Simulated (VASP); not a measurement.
Wanted: the native input for a VASP 6.6.1 run.

```yaml
Task: relaxation of cell and atoms
Functional: r2SCAN
Dispersion: rVV10
Potentials_or_basis: VASP PAW PBE potentials, release 64 (Pb_d, S)
Cutoff: 550 eV
k_mesh: 6 × 6 × 6
Occupations: fermi-dirac, width 0.02 eV
Spin: no spin polarisation
Dipole_correction: no
Further_INCAR_settings: ALGO = Normal; EDIFF = 1e-07; IBRION = 2; EDIFFG = -0.01; NSW = 80; ISIF = 3
```

The system is PbS.

```
Pb S
1.0
     0.00000    2.96575    2.96575
     2.96575    0.00000    2.96575
     2.96575    2.96575    0.00000
Pb S
1 1
Direct
  0.00000 0.00000 0.00000
  0.50000 0.50000 0.50000
```

The input as run:

POSCAR

```
PbS
1.0
    0.0000000000      2.9657500000      2.9657500000
    2.9657500000      0.0000000000      2.9657500000
    2.9657500000      2.9657500000      0.0000000000
Pb S
1 1
Direct
    0.0000000000      0.0000000000      0.0000000000
    0.5000000000      0.5000000000      0.5000000000
```

INCAR.step1

```
SYSTEM = PbS
ALGO     = Normal         ! electronic algorithm
EDIFF    = 1E-5           ! SCF threshold, eV
EDIFFG   = -0.005         ! ionic threshold
ENCUT    = 550            ! plane-wave cutoff, eV
GGA      = PE             ! functional
GGA_COMPAT= .False.      
IBRION   = 2              ! ionic algorithm
ISIF     = 3              ! what is computed and relaxed
ISMEAR   = -1             ! smearing method
LASPH    = .True.         ! aspherical terms in the spheres
LCHARG   = .False.        ! write CHGCAR
LREAL    = .False.        ! projectors in reciprocal space
LWAVE    = .True.         ! write WAVECAR
NELM     = 120            ! most SCF steps
NELMIN   = 4            
NSW      = 100            ! ionic steps
PREC     = Accurate       ! precision mode
SIGMA    = 0.02           ! smearing width, eV
```

INCAR.step2

```
SYSTEM = PbS
ALGO     = Normal         ! electronic algorithm
BPARAM   = 11.95        
CPARAM   = 0.0093       
EDIFF    = 1E-7           ! SCF threshold, eV
EDIFFG   = -0.01          ! ionic threshold
ENCUT    = 550            ! plane-wave cutoff, eV
GGA_COMPAT= .False.      
IBRION   = 2              ! ionic algorithm
ISIF     = 3              ! what is computed and relaxed
ISMEAR   = -1             ! smearing method
ISTART   = 1            
IVDW_NL  = 2            
LASPH    = .True.         ! aspherical terms in the spheres
LCHARG   = .False.        ! write CHGCAR
LMIXTAU  = .True.       
LREAL    = .False.        ! projectors in reciprocal space
LUSE_VDW = .True.       
LWAVE    = .False.        ! write WAVECAR
METAGGA  = R2SCAN         ! meta-GGA
NELM     = 120            ! most SCF steps
NELMIN   = 4            
NSW      = 80             ! ionic steps
PREC     = Accurate       ! precision mode
SIGMA    = 0.02           ! smearing width, eV
```

KPOINTS

```
k-points
0
Gamma
  6 6 6
  0 0 0
```

Potentials or basis: VASP PAW PBE potentials, release 64 (Pb_d, S).

Launch:

```bash
$ cat potpaw_PBE.64/Pb_d/POTCAR potpaw_PBE.64/S/POTCAR > POTCAR
$ cp INCAR.step1 INCAR
$ mpirun -np 1 vasp_std > vasp.out
$ cp INCAR.step2 INCAR
$ mpirun -np 1 vasp_std > vasp.out
```

Results of the run:

- Relaxed volume: 26.26 Å³/atom
- Relaxed cell: a = 4.204 Å, b = 4.204 Å, c = 4.204 Å, α = 60.00°, β = 60.00°, γ = 60.00°
- Space group after relaxing (to 0.1 Å): Fm-3m (No. 225)
- Energy gained by relaxing: 0.2 meV/atom
- Ionic steps: 3
- Pressure after relaxing: 0.0 GPa
- Band gap on the k mesh: 0.60 eV

Caveat: the PAW data sets were made with another functional, which shifts forces and pressure a little; spin-orbit coupling is left out, which moves the levels of the heavy elements.

It took 6.6 min on 1 thread of Intel Xeon 8481C, with other jobs on the host, peak memory 0.32 GiB.
